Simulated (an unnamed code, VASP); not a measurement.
Rb2As: VASP beside the unnamed code

File INCAR:

```
ALGO = Normal
EDIFF = 1E-6
EDIFFG = -0.04
ENCUT = 600
GGA = PE
IBRION = 2
ISIF = 3
ISMEAR = 0
IVDW = 12
LASPH = T
LCHARG = F
LREAL = F
LWAVE = F
NELM = 100
NSW = 90
PREC = Accurate
SIGMA = 0.1
```

KPOINTS

```
k-points
0
Gamma
  4 4 4
```

The input POSCAR:

```
Rb2As
1.0
    7.1237106000      0.0000000000      0.0000000000
    0.0000000000      7.1237106000      0.0000000000
    0.0000000000      0.0000000000      7.0978350400
Rb As
2 1
Direct
    0.5000000000      0.5000000000      0.7282386100
    0.5000000000      0.5000000000      0.2717613900
    0.0000000000      0.0000000000      0.0000000000
```

Input for the unnamed code:

```yaml
crystal:
  lattice:
    - [7.1237106, 0.0, 0.0]
    - [0.0, 7.1237106, 0.0]
    - [0.0, 0.0, 7.09783504]
  atoms:
    - { symbol: Rb, position: [0.5, 0.5, 0.72823861] }
    - { symbol: Rb, position: [0.5, 0.5, 0.27176139] }
    - { symbol: As, position: [0.0, 0.0, 0.0] }
basis:
  ecutwfc: 420
kpoints:
  mp_grid: { grid: [4, 4, 4] }
hamiltonian:
  xc: pbe
  dispersion: d3bj
scf:
  occupations: { method: gaussian, width: 0.1 }
  lower_state_search: "off"
output:
  forces: true
  stress: true
  eigenvalues: true
relax:
  adjacent_minimum: "off"
  f_tol: 0.04
  max_steps: 70
  cell: { stress_tol: 0.4 }
```

Alike in both runs: task relaxation of cell and atoms; functional PBE; dispersion D3(BJ); k mesh 4 × 4 × 4; occupations gaussian, width 0.1 eV; no spin polarisation.

```csv
,VASP,unnamed code
version,VASP 6.6.1,unnamed code
potentials or method,"VASP PAW PBE potentials, release 64 (Rb_sv, As), cutoff 600 eV","scalar-relativistic, plane waves, PAW"
valence electrons in the cell,23,33
```

```csv
,VASP,unnamed code,unnamed code less VASP
"gap on the k mesh at the Fermi level, each at its own relaxed structure (eV)",none,none,-
relaxed volume (Å³/atom),44.99,43.89,-1.101
relaxed length of the cell vector where the two differ most in proportion (Å),7.960,7.756,-0.2041
```

A gap of «none» marks a metal or a gap that the smearing closes. VASP's potentials hold 23 valence electrons a cell and the unnamed code's 33, so a difference there can come from the potentials and not from the codes.

Noted on VASP's run: the volume moved by over 15 %.

Cost of the runs:

- unnamed code: 89 s of wall time on 1 thread of an Intel Xeon Platinum 8375C (Ice Lake), started by `dft run input.yaml --threads 1 --pin off --max-ram 2048MiB --backend cpu --events-out ev --progress --plain --runs-dir out`.

Each run was timed once on a shared host, so it is rough. The unnamed code's time covers its whole relaxation, of 13 steps. The unnamed code was a development build.
